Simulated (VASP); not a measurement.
Runs of VASP 6.6.1 on Fe. The structure is that of space group P6_3/mmc (No. 194), or close to it. The cells are those of the table. 

| cell | further INCAR settings | gap on the mesh (eV) | pressure (GPa) |
| --- | --- | --- | --- |
| a = 2.570, b = 2.570, c = 3.447 Å, angles 90.0, 90.0, 120.0°, 2 atoms | ALGO = Fast; EDIFF = 1e-06; NBANDS = 15 | none | (b) |
| a = 2.230, b = 2.230, c = 4.576 Å, angles 90.0, 90.0, 120.0°, 2 atoms | ALGO = Fast; EDIFF = 1e-06; NBANDS = 15 | none | (c) |
| a = 2.622, b = 2.622, c = 3.311 Å, angles 90.0, 90.0, 120.0°, 2 atoms | ALGO = Fast; EDIFF = 1e-07; NBANDS = 15 | none | 13.3 |
| a = 2.503, b = 2.503, c = 3.634 Å, angles 90.0, 90.0, 120.0°, 2 atoms | ALGO = Fast; EDIFF = 1e-06; NBANDS = 15 | none | 1.3 |
| a = 2.395, b = 2.395, c = 3.969 Å, angles 90.0, 90.0, 120.0°, 2 atoms | ALGO = Fast; EDIFF = 1e-07; NBANDS = 15 | none | -1.3 |
| a = 2.358, b = 2.358, c = 4.094 Å, angles 90.0, 90.0, 120.0°, 2 atoms | ALGO = Fast; EDIFF = 1e-07; NBANDS = 15 | none | (a) |
| a = 2.291, b = 2.291, c = 4.338 Å, angles 90.0, 90.0, 120.0°, 2 atoms | ALGO = Fast; EDIFF = 1e-07; NBANDS = 15 | none | 8.6 |
| a = 2.468, b = 2.468, c = 3.739 Å, angles 90.0, 90.0, 120.0°, 2 atoms | ALGO = Fast; EDIFF = 1e-06; NBANDS = 15 | none | -0.7 |

Alike in all rows: task single point; level PBEsol; potentials or basis VASP PAW PBE potentials, release 64 (Fe); no spin polarisation; k mesh 24 × 24 × 14; cutoff (eV) 520; smearing gaussian 0.15 eV.

Question: Estimate the missing entries.

Answer: (a) 0.6; (b) 7.4; (c) 20.2.

Caveats: the PAW data sets were made with another functional, which shifts forces and pressure a little; the run has no spin polarisation.

A gap of «none» marks levels without a gap at the run's occupations.

Run times: 8 timed runs behind this (PBEsol single point; inputs of 2 atoms) took 68 to 90 s of wall time each (median 74 s), on one MPI rank of AMD EPYC 9R45 (Zen 5). Launch command: `mpirun -np 1 vasp_std > vasp.out`. The hosts were shared, so the times are rough.
